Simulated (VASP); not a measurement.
**Sn: relaxation of cell and atoms with LDA**

Crystal: Sn.

```xyz
2
Lattice="0.0000 3.2350 3.2350 3.2350 0.0000 3.2350 3.2350 3.2350 0.0000" Properties=species:S:1:pos:R:3 pbc="T T T"
Sn    0.0000    0.0000    0.0000
Sn    1.6175    1.6175    1.6175
```

This isn't the form of Sn at room conditions, which is tetragonal (white tin).

| Item | Value |
| --- | --- |
| Program | VASP 6.6.1 |
| Task | relaxation of cell and atoms |
| Functional | LDA |
| Potentials or basis | VASP PAW LDA potentials, release 64 (Sn_d) |
| Cutoff | 500 eV |
| k mesh | 6 × 6 × 6 |
| Occupations | gaussian, width 0.05 eV |
| Spin | no spin polarisation |
| Target pressure | 20 GPa |
| Dipole correction | no |
| Further INCAR settings | ALGO = Normal; EDIFF = 1e-07; IBRION = 2; EDIFFG = -0.01; NSW = 60; ISIF = 3 |

* Relaxed volume: 26.56 Å³/atom
* Relaxed cell: a = 4.220 Å, b = 4.220 Å, c = 4.220 Å, α = 60.00°, β = 60.00°, γ = 60.00°
* Space group after relaxing (to 0.1 Å): Fd-3m (No. 227)
* Energy change on relaxing (the run minimises the enthalpy): +363.7 meV/atom
* Ionic steps: 5
* Pressure after relaxing: 20.0 GPa

The path:
| step | energy change (eV) | largest force (eV/Å) | pressure (GPa) | volume (Å³) |
| --- | --- | --- | --- | --- |
| 1 | 0.0000 | 0.0000 | 0.14 | 67.71 |
| 2 | 8.5387 | 0.0000 | 154.90 | 34.34 |
| 3 | 0.5324 | 0.0000 | 16.07 | 54.86 |
| 4 | 0.6453 | 0.0000 | 18.39 | 53.81 |
| 5 | 0.7274 | 0.0000 | 20.03 | 53.12 |

Final structure:
```xyz
2
Lattice="0.0000 2.9837 2.9837 2.9837 0.0000 2.9837 2.9837 2.9837 0.0000" Properties=species:S:1:pos:R:3 pbc="T T T"
Sn    0.0000    0.0000    0.0000
Sn    1.4918    1.4918    1.4918
```

Levels at points of the mesh, in eV from the Fermi level:
```tsv
k point	band 10	band 11	band 12	band 13	band 14	band 15	band 16	band 17	band 18
(0.00, 0.00, 0.00)	-21.81	-12.81	-0.09	-0.09	-0.09	0.88	1.93	1.93	1.93
(0.50, 0.00, 0.00)	-21.74	-10.58	-7.78	-1.76	-1.76	0.31	3.07	3.07	4.98
(0.50, 0.50, 0.00)	-21.70	-8.79	-8.79	-3.62	-3.62	0.19	0.19	9.13	9.13
```

Run time: 80 s on 1 thread of Intel Xeon 8481C, on a shared host, peak memory 0.19 GiB.

Caveat: the cell is relaxed towards a set pressure, so the run minimises the enthalpy, not the energy; the volume moved by over 15 % at a fixed basis, so the end points are rough; spin-orbit coupling is left out, which moves the levels of the heavy elements.
